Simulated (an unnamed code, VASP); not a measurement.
# Two plane-wave programs on HfO2

```xyz
3
Lattice="0.0000 2.5575 2.5575 2.5575 0.0000 2.5575 2.5575 2.5575 0.0000" Properties=species:S:1:pos:R:3 pbc="T T T"
Hf    0.0000    0.0000    0.0000
O     1.2788    1.2788    1.2788
O     3.8363    3.8363    3.8363
```

Alike in both runs: task electric field gradients; functional r2SCAN; k mesh 10 × 10 × 10; occupations fermi-dirac, width 0.02 eV; no spin polarisation.

|  | VASP | unnamed code |
| --- | --- | --- |
| version | VASP 6.6.1 | unnamed code |
| potentials or method | VASP PAW PBE potentials, release 64 (Hf_pv, O) | plane-wave PAW, scalar-relativistic |
| plane-wave cutoff (eV) | 580 | 500 |
| valence electrons in the cell | 22 | 38 |

The unnamed code gave:

```
gap on the k mesh at the Fermi level (eV) : 4.21
pressure (GPa)                            : -8.5
```

Q: What did VASP give for the same quantities?

A: gap on the k mesh at the Fermi level (eV): 4.22; pressure (GPa): -12.1.

VASP's potentials were made for PBE, not for r2SCAN. VASP's potentials hold 22 valence electrons a cell and the unnamed code's 38, so a difference there can come from the potentials and not from the codes.

Spin-orbit coupling is off throughout.

Time and hardware:

|  | VASP | unnamed code |
| --- | --- | --- |
| wall time | not given | 13 s |
| run on | 1 core | 1 thread |
| processor | Intel Xeon 8481C | Intel Xeon at 2.5 GHz (Skylake/Cascade Lake) |
| launch command | `mpirun -np 1 vasp_std > vasp.out` | `dft run input.yaml --threads 1 --pin off --max-ram 3072MiB --backend cpu --events-out ev --progress --plain --runs-dir out` |

Each time is that of a single run on a shared host, so it is rough. A time includes anything else that the run computed. The unnamed code was a development build.
